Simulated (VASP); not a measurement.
Here is a VASP 6.6.1 calculation.

The input POSCAR:

```
GaN
1.0
    0.0000000000      2.1352350000      2.1352350000
    2.1352350000      0.0000000000      2.1352350000
    2.1352350000      2.1352350000      0.0000000000
Ga N
1 1
Direct
    0.0000000000      0.0000000000      0.0000000000
    0.5000000000      0.5000000000      0.5000000000
```

File INCAR.step1:

```
SYSTEM = GaN
ALGO = Normal ; EDIFF = 1E-5
ENCUT = 1460 ; GGA = PE
GGA_COMPAT = .False. ; ISMEAR = -1
LASPH = .True. ; LCHARG = .False.
LREAL = .False. ; LWAVE = .True.
NBANDS = 16 ; NELM = 120
PREC = Accurate ; SIGMA = 0.05
```

Contents of INCAR.step2:

```
SYSTEM = GaN
ALGO = Normal ; EDIFF = 1E-6
ENCUT = 1460 ; GGA_COMPAT = .False.
ISIF = 2 ; ISMEAR = -1
ISTART = 1 ; LASPH = .True.
LCHARG = .True. ; LELF = .True.
LMIXTAU = .True. ; LREAL = .False.
LVHAR = .True. ; LWAVE = .False.
METAGGA = R2SCAN ; NBANDS = 16
NELM = 120 ; PREC = Accurate
SIGMA = 0.05
```

KPOINTS

```
k-points
0
Gamma
  11 11 11
  0 0 0
```

Potentials or basis: VASP PAW PBE potentials, release 64 (Ga_d, N_h).

Launch:

```sh
$ cat potpaw_PBE.64/Ga_d/POTCAR potpaw_PBE.64/N_h/POTCAR > POTCAR
$ cp INCAR.step1 INCAR
$ mpirun -np 1 vasp_std > vasp.out
$ cp INCAR.step2 INCAR
$ mpirun -np 1 vasp_std > vasp.out
```

Problem. What does it give for the pressure?

Solution. -7.6 GPa.

Problem. What does it give for the band gap on the k mesh?

Solution. 1.04 eV (least direct gap 2.91 eV).

Caveat: the cell stands under tension; the PAW data sets were made with another functional, which shifts forces and pressure a little; an odd mesh through Γ misses points on the zone boundary, where band edges can lie.

Time and hardware: the r2SCAN single point behind this (2 atoms in its input) took 3 min on one MPI rank of Intel Xeon Platinum 8488C (Sapphire Rapids). The host was shared, so the time is rough.
